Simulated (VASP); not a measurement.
Input of a VASP 6.6.1 run:

Contents of INCAR:

```
SYSTEM = SiO2
PREC = Accurate ; ENCUT = 600
EDIFF = 1E-6 ; ISMEAR = -1
SIGMA = 0.05 ; LREAL = .False.
LASPH = .True. ; NELM = 120
ALGO = Normal ; ISIF = 2
LWAVE = .False. ; LCHARG = .False.
GGA = PE ; NBANDS = 34
GGA_COMPAT = .False.
```

KPOINTS

```
Automatic mesh
0
Gamma
  9 9 9
  0 0 0
```

Contents of POSCAR:

```
SiO2
1.0
    3.9755720963      2.2952976200      2.6165425814
   -3.9755720963      2.2952976200      2.6165425814
    0.0000000000     -4.5905952400      2.6165425814
Si O
3 6
Direct
    0.2843290800      0.5000000000      0.7156709200
    0.5000000000      0.7156709200      0.2843290800
    0.7156709200      0.2843290800      0.5000000000
    0.3335183350      0.6664816650      0.0000000000
    0.6664816650      0.0000000000      0.3335183350
    0.0000000000      0.3335183350      0.6664816650
    0.6905117700      0.5000000000      0.3094882300
    0.5000000000      0.3094882300      0.6905117700
    0.3094882300      0.6905117700      0.5000000000
```

Potentials or basis: VASP PAW PBE potentials, release 64 (Si, O).

Command:

```console
$ cat potpaw_PBE.64/Si/POTCAR potpaw_PBE.64/O/POTCAR > POTCAR
$ mpirun -np 1 vasp_std > vasp.out
```

Question: Estimate the band gap on the k mesh.

Answer: 5.72 eV (least direct gap 5.73 eV).

Question: What does it give for the pressure?

Answer: 4.0 GPa.

Forces on the atoms (eV/Å):
```
Si   0.050  0.086  0.000
Si   0.050 -0.086  0.000
Si  -0.100  0.000  0.000
O   -0.298  0.000  0.000
O    0.149  0.258  0.000
O    0.149 -0.258  0.000
O    0.209  0.362  0.000
O    0.209 -0.362  0.000
O   -0.418  0.000  0.000
```

Caveat: the cell stands under pressure. A k mesh can miss the band edges.

Cost: the PBE single point behind this (9 atoms in its input) took 8.8 min (wall time) on one MPI rank of virtual AMD Turin. The host was shared with other jobs.
